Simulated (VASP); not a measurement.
Wanted: the native input for a VASP 6.6.1 run.

```
Task                   : single point
Functional             : r2SCAN
Potentials or basis    : VASP PAW PBE potentials, release 64 (Si)
Cutoff                 : 550 eV
k mesh                 : 6 × 6 × 6
Occupations            : methfessel-paxton, width 0.001 eV
Spin                   : no spin polarisation
Dipole correction      : no
Further INCAR settings : ALGO = Normal; EDIFF = 1e-06; NBANDS = 11
```

Si:

```
Si
1.0
     0.00000    2.72212    2.72212
     2.72212    0.00000    2.72212
     2.72212    2.72212    0.00000
Si
2
Direct
  0.25000 0.25000 0.25000
  0.00000 0.00000 0.00000
```

These files were run (other wordings do the same):

POSCAR

```
Si
1.0
    0.0000000000      2.7221197381      2.7221197381
    2.7221197381      0.0000000000      2.7221197381
    2.7221197381      2.7221197381      0.0000000000
Si
2
Direct
    0.2500000000      0.2500000000      0.2500000000
    0.0000000000      0.0000000000      0.0000000000
```

INCAR.step1

```
SYSTEM = Si
PREC     = Accurate       ! precision mode
ENCUT    = 550            ! plane-wave cutoff, eV
ISMEAR   = 1              ! smearing method
SIGMA    = 0.001          ! smearing width, eV
LREAL    = .False.        ! projectors in reciprocal space
LASPH    = .True.         ! aspherical terms in the spheres
NELM     = 120            ! most SCF steps
NBANDS   = 11             ! bands
GGA      = PE             ! functional
ALGO     = Normal         ! electronic algorithm
EDIFF    = 1E-5           ! SCF threshold, eV
LWAVE    = .True.         ! write WAVECAR
LCHARG   = .False.        ! write CHGCAR
GGA_COMPAT= .False.
```

INCAR.step2

```
SYSTEM = Si
PREC     = Accurate       ! precision mode
ENCUT    = 550            ! plane-wave cutoff, eV
EDIFF    = 1E-6           ! SCF threshold, eV
ISMEAR   = 1              ! smearing method
SIGMA    = 0.001          ! smearing width, eV
LREAL    = .False.        ! projectors in reciprocal space
LASPH    = .True.         ! aspherical terms in the spheres
NELM     = 120            ! most SCF steps
ALGO     = Normal         ! electronic algorithm
ISIF     = 2              ! what is computed and relaxed
LWAVE    = .False.        ! write WAVECAR
LCHARG   = .True.         ! write CHGCAR
METAGGA  = R2SCAN         ! meta-GGA
LMIXTAU  = .True.       
LELF     = .True.         ! ELF
LVHAR    = .True.       
NBANDS   = 11             ! bands
ISTART   = 1            
GGA_COMPAT= .False.
```

KPOINTS

```
Automatic mesh
0
Gamma
  6 6 6
  0 0 0
```

Potentials or basis: VASP PAW PBE potentials, release 64 (Si).

The run is started by

```bash
$ cat potpaw_PBE.64/Si/POTCAR > POTCAR
$ cp INCAR.step1 INCAR
$ mpirun -np 1 vasp_std > vasp.out
$ cp INCAR.step2 INCAR
$ mpirun -np 1 vasp_std > vasp.out
```

Results of the run:

| Property | Result |
| --- | --- |
| Pressure | -0.2 GPa |
| Band gap on the k mesh | 0.93 eV (least direct gap 2.75 eV) |

Caveat: the PAW data sets were made with another functional, which shifts forces and pressure a little.

Run time: 61 s on 1 thread of Intel Xeon 8481C, with other jobs on the host, peak memory 0.16 GiB.
